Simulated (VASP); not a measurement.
Write the native input for VASP 6.6.1 that does the following.

```
Task                   : single point
Functional             : PBE
Potentials or basis    : VASP PAW PBE potentials, release 64 (W_sv, S)
Cutoff                 : 500 eV
k mesh                 : 6 × 6 × 4
Occupations            : methfessel-paxton, width 0.5 eV
Spin                   : no spin polarisation
Dipole correction      : no
Further INCAR settings : ALGO = Normal; EDIFF = 1e-06; NBANDS = 20
```

The structure of WS2 lies in POSCAR:

```
WS2
1.0
    3.2287644061      0.0000000000      0.0000000000
   -1.6143822031      2.7961919985      0.0000000000
    0.0000000000      0.0000000000      5.9936451124
W S
1 2
Direct
    0.0000000000      0.0000000000      0.0000000000
    0.3333333333      0.6666666667      0.2566832689
    0.6666666667      0.3333333333      0.7433167311
```

These files were run (other wordings do the same):

INCAR

```
PREC = Accurate
ENCUT = 500
EDIFF = 1E-6
ISMEAR = 1
SIGMA = 0.5
LREAL = F
LASPH = T
NELM = 120
ALGO = Normal
ISIF = 2
LWAVE = F
LCHARG = F
GGA = PE
NBANDS = 20
GGA_COMPAT = F
```

KPOINTS

```
regular mesh
0
Gamma
  6 6 4
```

Potentials or basis: VASP PAW PBE potentials, release 64 (W_sv, S).

Run with:

```sh
$ cat potpaw_PBE.64/W_sv/POTCAR potpaw_PBE.64/S/POTCAR > POTCAR
$ mpirun -np 1 vasp_std > vasp.out
```

Results of the run:

The pressure is 2.9 GPa, the largest force is 0.278 eV/Å and the band gap on the k mesh is zero (bands 13 and 14 overlap by 1.44 eV).

Caveat: the k points lie up to 0.37 Å⁻¹ apart, too coarse for converged energies and pressures of a metal; spin-orbit coupling is left out, which moves the levels of the heavy elements; this functional lacks dispersion, which binds layers or chains, so the pressure and a relaxed spacing across them are unreliable.

It took 18 s on 1 thread of AMD EPYC 7R43 64-Core Processor (Zen 3), on a shared host, peak memory 0.14 GiB.
